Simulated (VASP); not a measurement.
A run of VASP 6.6.1 is set up as follows.

File INCAR:

```
SYSTEM = TeAs2
PREC = Accurate ; ENCUT = 520
EDIFF = 1E-7 ; ISMEAR = 0
SIGMA = 0.1 ; LREAL = .False.
LASPH = .True. ; NELM = 100
ALGO = Normal ; ISIF = 2
LWAVE = .False. ; LCHARG = .False.
GGA = PS ; NBANDS = 25
```

File KPOINTS:

```
regular mesh
0
Gamma
  4 4 4
  0 0 0
```

Contents of POSCAR:

```
TeAs2
1.0
   -3.3421128169      3.3428437239      3.2263679791
    3.3202151680     -3.3212356252      3.1737492585
    3.5029938489      3.4821166572     -3.2002337194
Te As
2 4
Direct
    0.7648352961      0.2675788048      0.5299652064
    0.0265601229      0.0293196016      0.0535317521
    0.4305576509      0.6998515791      0.1817494204
    0.3091652775      0.0685593244      0.7608106212
    0.4511283360      0.6967675843      0.7608594108
    0.7504591724      0.4866393559      0.1815552112
```

Potentials or basis: VASP PAW PBE potentials, release 64 (Te, As).

Launch:

```console
$ cat potpaw_PBE.64/Te/POTCAR potpaw_PBE.64/As/POTCAR > POTCAR
$ mpirun -np 1 vasp_std > vasp.out
```

Task: Predict the pressure.

Result: 0.2 GPa.

Task: Estimate the band gap on the k mesh.

Result: Zero (band 16 reaches 5.86 eV, above the bottom of band 17 at 5.47 eV).

Task: What does it give for the largest force?

Result: 0.066 eV/Å.

Forces on the atoms (eV/Å):
```
Te   0.024  0.025  0.000
Te   0.025  0.024 -0.001
As   0.036 -0.011 -0.052
As  -0.017 -0.059  0.008
As  -0.057 -0.017 -0.008
As  -0.010  0.037  0.053
```

Caveat: the PAW data sets were made with another functional, which shifts forces and pressure a little; spin-orbit coupling is left out, which moves the levels of the heavy elements.

The PBEsol single point behind this (6 atoms in its input) took 3.1 min (wall time) on one MPI rank of Intel Xeon Platinum 8124M (Skylake/Cascade Lake). The host was shared with other jobs, which can slow a run.
